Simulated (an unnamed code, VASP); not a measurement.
## Rh6N: VASP beside the unnamed code

```
CELL_PARAMETERS angstrom
5.36502 0.00000 0.00000
0.00000 5.36502 0.00000
0.00000 0.00000 22.48740
ATOMIC_POSITIONS crystal
Rh 0.25000 0.25000 0.17788
Rh 0.25000 0.75000 0.17788
Rh 0.75000 0.25000 0.17788
Rh 0.75000 0.75000 0.17788
Rh 0.00000 0.00000 0.25987
Rh 0.00000 0.50000 0.25987
Rh 0.50000 0.00000 0.25987
Rh 0.50000 0.50000 0.25987
Rh 0.25000 0.25000 0.34185
Rh 0.25000 0.75000 0.34185
Rh 0.75000 0.25000 0.34185
Rh 0.75000 0.75000 0.34185
N 0.41667 0.41667 0.47971
N 0.41667 0.41667 0.52862
```

Alike in both runs: task single point; functional PBE; dispersion D3(BJ); k mesh 5 × 5 × 1; occupations gaussian, width 0.1 eV; no spin polarisation.

|  | VASP | unnamed code |
| --- | --- | --- |
| version | VASP 6.6.1 | unnamed code |
| potentials or method | VASP PAW PBE potentials, release 64 (Rh_pv, N) | scalar-relativistic, plane waves, PAW |
| plane-wave cutoff (eV) | 520 | 420 |
| valence electrons in the cell | 190 | 214 |

VASP gave:

* gap on the k mesh at the Fermi level (eV): none
* rms of the force components (eV/Å): 0.481

Question: Estimate the unnamed code's values.

Answer: gap on the k mesh at the Fermi level (eV): none; rms of the force components (eV/Å): 0.091.

Atom by atom the forces differ by 0.392 eV/Å (rms over components). A gap of «none» marks a metal or a gap that the smearing closes. One of these differences is far larger than is usual between the two programs; its cause wasn't traced. VASP's potentials hold 190 valence electrons a cell and the unnamed code's 214, so a difference there can come from the potentials and not from the codes.

Noted on VASP's run: the standard files for N, O and F lose accuracy on very short bonds.

Time and hardware:

|  | VASP | unnamed code |
| --- | --- | --- |
| wall time | not given | 43 s |
| run on | 1 core | 2 threads |
| processor | Intel Xeon 8259CL | Arm Neoverse V2 |
| launch command | `mpirun -np 1 vasp_std > vasp.out` | `dft run input.yaml --threads 2 --pin off --max-ram 6144MiB --backend cpu --events-out ev --progress --plain --runs-dir out` |

Each time is that of a single run on a host shared with other jobs, which can slow it. A time includes anything else that the run computed. The unnamed code was a development build. These times show the scale of the cost.
